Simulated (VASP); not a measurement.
A run of VASP 6.6.1:

Contents of INCAR:

```
SYSTEM = YN
PREC = Accurate ; ENCUT = 600
EDIFF = 1E-6 ; ISMEAR = 0
SIGMA = 0.05 ; LREAL = Auto
LASPH = .TRUE. ; NELM = 120
ALGO = Normal ; ISIF = 2
LWAVE = .FALSE. ; LCHARG = .FALSE.
GGA = PE ; NBANDS = 150
GGA_COMPAT = .FALSE.
```

KPOINTS

```
regular mesh
0
G
  3 3 3
  0 0 0
```

File POSCAR:

```
YN
1.0
    4.9057843367     -4.9057843367      4.9057843367
   -4.9057843367      4.9057843367      4.9057843367
   -4.9057843367     -4.9057843367     -4.9057843367
Y N
16 16
Direct
    0.2500000000      0.7500000000      0.0000000000
    0.5000000000      0.7500000000      0.7500000000
    0.7500000000      0.7500000000      0.5000000000
    0.0000000000      0.0000000000      1.0000000000
    0.2500000000      0.0000000000      0.7500000000
    0.0000000000      0.7500000000      0.2500000000
    0.7500000000      0.2500000000      0.0000000000
    0.5000000000      0.0000000000      0.5000000000
    0.7500000000      0.0000000000      0.2500000000
    0.0000000000      0.2500000000      0.7500000000
    0.5000000000      0.5000000000      0.0000000000
    0.2500000000      0.2500000000      0.5000000000
    0.7500000000      0.5000000000      0.7500000000
    0.5000000000      0.2500000000      0.2500000000
    0.0000000000      0.5000000000      0.5000000000
    0.2500000000      0.5000000000      0.2500000000
    0.2500000000      0.0000000000      0.2500000000
    0.5000000000      0.0000000000      0.0000000000
    0.7500000000      0.0000000000      0.7500000000
    0.0000000000      0.2500000000      0.2500000000
    0.2500000000      0.2500000000      0.0000000000
    0.0000000000      0.0000000000      0.5000000000
    0.7500000000      0.5000000000      0.2500000000
    0.5000000000      0.2500000000      0.7500000000
    0.7500000000      0.2500000000      0.5000000000
    0.0000000000      0.5000000000      0.0000000000
    0.5000000000      0.7500000000      0.2500000000
    0.2500000000      0.5000000000      0.7500000000
    0.7500000000      0.7500000000      0.0000000000
    0.5000000000      0.5000000000      0.5000000000
    0.0000000000      0.7500000000      0.7500000000
    0.2500000000      0.7500000000      0.5000000000
```

Potentials or basis: VASP PAW PBE potentials, release 64 (Y_sv, N).

Run with:

```bash
$ cat potpaw_PBE.64/Y_sv/POTCAR potpaw_PBE.64/N/POTCAR > POTCAR
$ mpirun -np 1 vasp_std > vasp.out
```

Hardware: 1 thread of Oxide Virtual Turin-like Processor, on a shared host.

Q: How long does it take, and how much memory?

A: Wall time 21 min on 1 thread of Oxide Virtual Turin-like Processor (shared host), peak memory 0.8 GiB. Counts: scf iterations 19, k points 4.
